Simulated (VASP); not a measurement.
Input of a VASP 6.6.1 run:

Contents of INCAR:

```
SYSTEM = ZnAsPt2
PREC = Accurate
ENCUT = 500
EDIFF = 1E-6
ISMEAR = -1
SIGMA = 0.1
LREAL = .FALSE.
LASPH = .TRUE.
NELM = 120
ALGO = Normal
ISIF = 2
LWAVE = .FALSE.
LCHARG = .FALSE.
GGA = PE
NBANDS = 26
GGA_COMPAT = .FALSE.
```

KPOINTS

```
Automatic mesh
0
G
  10 10 10
  0 0 0
```

Contents of POSCAR:

```
ZnAsPt2
1.0
    3.4800950000      0.0000000000      0.0000000000
   -1.7400470000      3.0138510000      0.0000000000
   -1.7400470000      1.0046140000      6.0374980000
Zn As Pt
1 1 2
Direct
    0.5000000000      0.5000000000      0.5000000000
    0.0000000000      0.0000000000      0.0000000000
    0.2600000000      0.7400000000      0.7800000000
    0.7400000000      0.2600000000      0.2200000000
```

Potentials or basis: VASP PAW PBE potentials, release 64 (Zn, As, Pt).

Command:

```sh
$ cat potpaw_PBE.64/Zn/POTCAR potpaw_PBE.64/As/POTCAR potpaw_PBE.64/Pt/POTCAR > POTCAR
$ mpirun -np 1 vasp_std > vasp.out
```

Q: Predict the band gap on the k mesh.

A: Zero (an odd number of electrons rules out a gap without spin polarisation).

Q: Predict the largest force.

A: 1.955 eV/Å.

Q: What does it give for the pressure?

A: 20.7 GPa.

Stress tensor (GPa, compression positive):
```
20.82  0.00  0.00
 0.00 20.82  0.00
 0.00  0.00 20.51
```

Caveat: the cell stands under pressure; spin-orbit coupling is left out, which moves the levels of the heavy elements; forces of over 1 eV/Å act on the atoms, so gaps and moduli don't describe the material at rest.

Timing: the PBE single point behind this (4 atoms in its input) took 2.7 min of wall time on one MPI rank of Intel Xeon 8481C. The host was shared with other jobs, which can slow a run.
